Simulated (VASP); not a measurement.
# Al3C in VASP: single point with PBE

Aim: the single point of Al3C with PBE.

Program: VASP 6.6.1. These are calculated values, not measurements. Logs are shortened: lines on timing, memory, paths and dates and some standing lists are left out, and cuts for length are marked.

### 1 The cell of the first run

The cell holds a slab with vacuum, 4 atoms: a = 2.857 Å, b = 2.857 Å, c = 20.101 Å, α = 90.00°, β = 90.00°, γ = 120.00°.

### 2 Single point, PBE

The input, INCAR:

```
PREC     = Accurate       # precision mode
ENCUT    = 520            # plane-wave cutoff, eV
EDIFF    = 1E-6           # SCF threshold, eV
ISMEAR   = 0              # smearing method
SIGMA    = 0.1            # smearing width, eV
LREAL    = F              # projectors in reciprocal space
LASPH    = T              # aspherical terms in the spheres
NELM     = 120            # most SCF steps
ALGO     = Normal         # electronic algorithm
ISIF     = 2              # what is computed and relaxed
LWAVE    = F              # write WAVECAR
LCHARG   = F              # write CHGCAR
LDIPOL   = T            
IDIPOL   = 3            
DIPOL    = 0.5 0.5 0.355
GGA      = PE             # functional
NBANDS   = 14             # bands
GGA_COMPAT= F            
NELMDL   = -8
```

The input, KPOINTS:

```
regular mesh
0
Gamma
  9 9 1
```

The input, POSCAR:

```
Al3C
1.0
    2.8567582919      0.0000000000      0.0000000000
   -1.4283791460      2.4740252533      0.0000000000
    0.0000000000      0.0000000000     20.1013781961
Al C
3 1
Direct
    0.6666666667      0.3333333333      0.1989913309
    0.3333333333      0.6666666667      0.3134471576
    0.0000000000      0.0000000000      0.4278999237
    0.3333333333      0.6666666667      0.4810781482
```

Potentials or basis: VASP PAW PBE potentials, release 64 (Al, C).

The run is started by

```
> cat potpaw_PBE.64/Al/POTCAR potpaw_PBE.64/C/POTCAR > POTCAR
> mpirun -np 1 vasp_std > vasp.out
```

OUTCAR:

```text
PREC = Accurate
   ENCUT = 520
   EDIFF = 1E-6
   ISMEAR = 0
   LREAL = F
   LASPH = T
   NELM = 120
   ISIF = 2
   GGA = PE
   NELMDL = -8

 ion  position               nearest neighbor table
   1  0.667  0.333  0.199-   2 2.83   2 2.83   2 2.83
   2  0.333  0.667  0.313-   3 2.83   3 2.83   3 2.83   1 2.83   1 2.83   1 2.83
   3  0.000  0.000  0.428-   4 1.97   4 1.97   4 1.97   2 2.83   2 2.83   2 2.83
   4  0.333  0.667  0.481-   3 1.97   3 1.97   3 1.97

  LATTYP: Found a hexagonal cell.
 ALAT       =     2.8567582919
 C/A-ratio  =     7.0364294568

  Lattice vectors:

 A1 = (   2.8567582919,   0.0000000000,   0.0000000000)
 A2 = (  -1.4283791460,   2.4740252533,   0.0000000000)
 A3 = (   0.0000000000,   0.0000000000,  20.1013781961)

Analysis of symmetry for initial positions (statically):
=====================================================================
 Subroutine PRICEL returns:
 Original cell was already a primitive cell.

 Routine SETGRP: Setting up the symmetry group for a
 hexagonal supercell.

 Subroutine GETGRP returns: Found  6 space group operations
 (whereof  6 operations were pure point group operations)
 out of a pool of 24 trial point group operations.

The static configuration has the point symmetry C_3v.

Analysis of symmetry for dynamics (positions and initial velocities):
=====================================================================
 Subroutine PRICEL returns:
 Original cell was already a primitive cell.

 Routine SETGRP: Setting up the symmetry group for a
 hexagonal supercell.

 Subroutine GETGRP returns: Found  6 space group operations
 (whereof  6 operations were pure point group operations)
 out of a pool of 24 trial point group operations.

The dynamic configuration has the point symmetry C_3v.

 Subroutine INISYM returns: Found  6 space group operations
 (whereof  6 operations are pure point group operations),
 and found     1 'primitive' translations

----------------------------------------------------------------------------------------

                                     Primitive cell

  volume of cell :     142.0704

  direct lattice vectors                    reciprocal lattice vectors
     2.856758292  0.000000000  0.000000000     0.350047116  0.202099796  0.000000000
    -1.428379146  2.474025253  0.000000000     0.000000000  0.404199593  0.000000000
     0.000000000  0.000000000 20.101378196     0.000000000  0.000000000  0.049747833
[... 92 lines left out ...]
   IALGO  =     38    algorithm
   IMIX   =      4    mixing-type and parameters
     AMIX     =   0.40;   BMIX     =  1.00
     AMIX_MAG =   1.60;   BMIX_MAG =  1.00
  volume/ion in A,a.u.               =      35.52       239.68
  Fermi-wavevector in a.u.,A,eV,Ry     =   0.737714  1.394078  7.404593  0.544222
  Thomas-Fermi vector in A             =   1.831462
   LORBIT       =      0    0 simple, 1 ext, 2 COOP (PROOUT), +10 PAW based schemes
   GGA     = PE    functional components
   LHFCALC =     F    Hartree Fock is set to
   AEXX    =    0.0000 exact exchange contribution
   IVDW    =     0    specifies the selected vdW correction
   LEPSILON=     F    determine dielectric tensor
   LRPA    =     F    only Hartree local field effects (RPA)
 non-spin polarized calculation
 Gauss-broadening in eV      SIGMA  =   0.10
  energy-cutoff  :      520.00
  volume of cell :      142.07
 maximum number of plane-waves:      3849
 NGX is ok and might be reduce to    24

 number of electron      13.0000000 magnetization

 dipolmoment           0.000000      0.000000      0.106318 electrons x Angstroem

 Free energy of the ion-electron system (eV)
  ---------------------------------------------------
  ext. energy  EPLUGINS =         0.00000000
  ---------------------------------------------------
  free energy    TOTEN  =       -16.31869526 eV

  energy without entropy =      -16.30538831  energy(sigma->0) =      -16.31204178

 E-fermi :  -0.4344     XC(G=0):  -4.8884

 val. band max:       -0.6128093430   @ k =   0.4444   0.0000   0.0000
 cond. band min:      -0.4244969542   @ k =   0.3333   0.2222   0.0000
 fundamental gap:      0.1883123888
 Fermi energy:        -0.4344105004

 k-point     1 :       0.0000    0.0000    0.0000
  band No.  band energies     occupation
      1     -13.4937      2.00000
      2     -10.7098      2.00000
      3      -8.2647      2.00000
      4      -5.0953      2.00000
      5      -2.2542      2.00000
      6       0.9841      0.00000
      7       1.3641      0.00000
      8       1.3641      0.00000
      9       3.4988      0.00000
     10       5.1161      0.00000
     11       6.1134      0.00000
     12       7.2838      0.00000
     13       8.2058      0.00000
     14       9.9545      0.00000
[... 173 lines left out ...]
      1      -9.6457      2.00000
      2      -4.5084      2.00000
      3      -4.4429      2.00000
      4      -2.9969      2.00000
      5      -2.9500      2.00000
      6      -2.9322      2.00000
      7      -1.7192      2.00000
      8      -0.8589      2.00000
      9       0.1603      0.00000
     10       0.8236      0.00000
     11       2.6072      0.00000
     12       3.0882      0.00000
     13       3.4916      0.00000
     14       6.0044      0.00000

------------------------ aborting loop because EDIFF is reached ----------------------------------------

 vacuum level on the upper side and lower side of the slab       (xc-potential included)         1.255        -1.405

  FORCE on cell =-STRESS in cart. coord.  units (eV):
  Direction    XX          YY          ZZ          XY          YZ          ZX
  --------------------------------------------------------------------------------------
  -------------------------------------------------------------------------------------
  Total        2.0752610      2.0752610      1.5323058     -0.0000000      0.0000000     -0.0000000
  in kB       23.4034486     23.4034486     17.2803509     -0.0000000      0.0000000     -0.0000000
  external PRESSURE =      21.3624160 kB  Pullay stress =       0.0000000 kB

 VOLUME and BASIS-vectors are now :
 -----------------------------------------------------------------------------
  energy-cutoff  :      520.00
  volume of cell :      142.07
      direct lattice vectors                 reciprocal lattice vectors
     2.856758292  0.000000000  0.000000000     0.350047116  0.202099796  0.000000000
    -1.428379146  2.474025253  0.000000000     0.000000000  0.404199593  0.000000000
     0.000000000  0.000000000 20.101378196     0.000000000  0.000000000  0.049747833

 POSITION                                       TOTAL-FORCE (eV/Angst)
 -----------------------------------------------------------------------------------
      1.42838      0.82468      4.00000         0.000000     -0.000000     -0.338244
     -0.00000      1.64935      6.30072         0.000000     -0.000000      0.018570
      0.00000      0.00000      8.60138         0.000000     -0.000000      0.302760
     -0.00000      1.64935      9.67033        -0.000000      0.000000      0.016914
 -----------------------------------------------------------------------------------
    total drift:                                0.000000     -0.000000     -0.000266

  FREE ENERGIE OF THE ION-ELECTRON SYSTEM (eV)
  ---------------------------------------------------
  free  energy   TOTEN  =       -16.3186952599 eV

  energy  without entropy=      -16.3053883075  energy(sigma->0) =      -16.31204178

 vacuum level on the upper side and lower side of the slab         6.361         3.599
```

OSZICAR:

```text
N       E                     dE             d eps       ncg     rms          rms(c)
DAV:   1     0.406264545887E+02    0.40626E+02   -0.42685E+03   336   0.652E+02
DAV:   2    -0.131972021065E+02   -0.53824E+02   -0.49475E+02   460   0.124E+02
DAV:   3    -0.190885029124E+02   -0.58913E+01   -0.56403E+01   454   0.370E+01
[... 20 lines left out ...]
DAV:  24    -0.163186579563E+02   -0.59851E-04   -0.63254E-06   388   0.803E-03    0.229E-03
DAV:  25    -0.163186835557E+02   -0.25599E-04   -0.22966E-06   372   0.498E-03    0.221E-03
DAV:  26    -0.163186915208E+02   -0.79651E-05   -0.72671E-07   340   0.375E-03    0.626E-04
DAV:  27    -0.163186947970E+02   -0.32761E-05   -0.20605E-07   340   0.185E-03    0.259E-04
DAV:  28    -0.163186952599E+02   -0.46297E-06   -0.40107E-08   314   0.821E-04
   1 F= -.16318695E+02 E0= -.16312042E+02  d E =-.133070E-01
```

stdout:

```text
POSCAR found type information on POSCAR AlC
 POSCAR found :  2 types and       4 ions
 scaLAPACK will be used
 LDA part: xc-table for (Slater+PW92), standard interpolation
 POSCAR, INCAR and KPOINTS ok, starting setup
 FFT: planning ... GRIDC
 FFT: planning ... GRID_SOFT
 FFT: planning ... GRID
 WAVECAR not read
 entering main loop
```

It took 54 s on 1 thread of Intel Xeon (Emerald Rapids), shared host; peak memory 0.27 GiB.

Results:

```
Free energy            : -16.3187 eV
Largest force          : 0.338 eV/Å
Band gap on the k mesh : zero (an odd number of electrons rules out a gap without spin polarisation)
```

Forces on the atoms (eV/Å):
```
Al   0.000  0.000 -0.338
Al   0.000  0.000  0.019
Al   0.000  0.000  0.303
C    0.000  0.000  0.017
```

The gap in the log of VASP goes by the Fermi energy; the results here count the filled bands.